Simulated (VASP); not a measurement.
Write the native input for VASP 6.6.1 that does the following.

| Item | Value |
| --- | --- |
| Task | relaxation of cell and atoms |
| Functional | r2SCAN |
| Potentials or basis | VASP PAW PBE potentials, release 64 (Ti_sv) |
| Cutoff | 550 eV |
| k mesh | 8 × 8 × 4 |
| Occupations | fermi-dirac, width 0.1 eV |
| Spin | no spin polarisation |
| Dipole correction | no |
| Further INCAR settings | ALGO = Normal; EDIFF = 1e-07; IBRION = 2; EDIFFG = -0.02; NSW = 50; ISIF = 3 |

Ti:

```
Ti
1.0
     2.92000    0.00000    0.00000
    -1.46000    2.52879    0.00000
     0.00000    0.00000    4.76836
Ti
2
Direct
  0.33333 0.66667 0.25000
  0.66667 0.33333 0.75000
```

The input as run:

POSCAR

```
Ti
1.0
    2.9200000000      0.0000000000      0.0000000000
   -1.4600000000      2.5287941791      0.0000000000
    0.0000000000      0.0000000000      4.7683600000
Ti
2
Direct
    0.3333333333      0.6666666667      0.2500000000
    0.6666666667      0.3333333333      0.7500000000
```

INCAR.step1

```
SYSTEM = Ti
PREC     = Accurate       ! precision mode
ENCUT    = 550            ! plane-wave cutoff, eV
ISMEAR   = -1             ! smearing method
SIGMA    = 0.1            ! smearing width, eV
LREAL    = .FALSE.        ! projectors in reciprocal space
LASPH    = .TRUE.         ! aspherical terms in the spheres
NELM     = 120            ! most SCF steps
GGA      = PE             ! functional
ALGO     = Normal         ! electronic algorithm
EDIFF    = 1E-5           ! SCF threshold, eV
LWAVE    = .TRUE.         ! write WAVECAR
LCHARG   = .FALSE.        ! write CHGCAR
GGA_COMPAT= .FALSE.      
IBRION   = 2              ! ionic algorithm
ISIF     = 3              ! what is computed and relaxed
EDIFFG   = -0.005         ! ionic threshold
NELMIN   = 4            
NSW      = 100            ! ionic steps
```

INCAR.step2

```
SYSTEM = Ti
PREC     = Accurate       ! precision mode
ENCUT    = 550            ! plane-wave cutoff, eV
EDIFF    = 1E-7           ! SCF threshold, eV
ISMEAR   = -1             ! smearing method
SIGMA    = 0.1            ! smearing width, eV
LREAL    = .FALSE.        ! projectors in reciprocal space
LASPH    = .TRUE.         ! aspherical terms in the spheres
NELM     = 120            ! most SCF steps
ALGO     = Normal         ! electronic algorithm
ISIF     = 3              ! what is computed and relaxed
LWAVE    = .FALSE.        ! write WAVECAR
LCHARG   = .FALSE.        ! write CHGCAR
METAGGA  = R2SCAN         ! meta-GGA
LMIXTAU  = .TRUE.       
IBRION   = 2              ! ionic algorithm
NSW      = 50             ! ionic steps
EDIFFG   = -0.02          ! ionic threshold
ISTART   = 1            
GGA_COMPAT= .FALSE.      
NELMIN   = 4
```

KPOINTS

```
Automatic mesh
0
G
  8 8 4
  0 0 0
```

Potentials or basis: VASP PAW PBE potentials, release 64 (Ti_sv).

Run with:

```console
$ cat potpaw_PBE.64/Ti_sv/POTCAR > POTCAR
$ cp INCAR.step1 INCAR
$ mpirun -np 1 vasp_std > vasp.out
$ cp INCAR.step2 INCAR
$ mpirun -np 1 vasp_std > vasp.out
```

Results of the run:

- Relaxed volume: 17.37 Å³/atom
- Relaxed cell: a = 2.939 Å, b = 2.939 Å, c = 4.645 Å, α = 90.00°, β = 90.00°, γ = 120.00°
- Space group after relaxing (to 0.1 Å): P6_3/mmc (No. 194)
- Energy gained by relaxing: 5.8 meV/atom
- Ionic steps: 4
- Pressure after relaxing: -0.1 GPa
- Band gap on the k mesh: zero (bands 12 and 13 overlap by 1.22 eV)

Caveat: the PAW data sets were made with another functional, which shifts forces and pressure a little.

Run time: 6.4 min on 1 thread of Intel(R) Xeon(R) Processor (Emerald Rapids), on a shared host, peak memory 0.17 GiB.
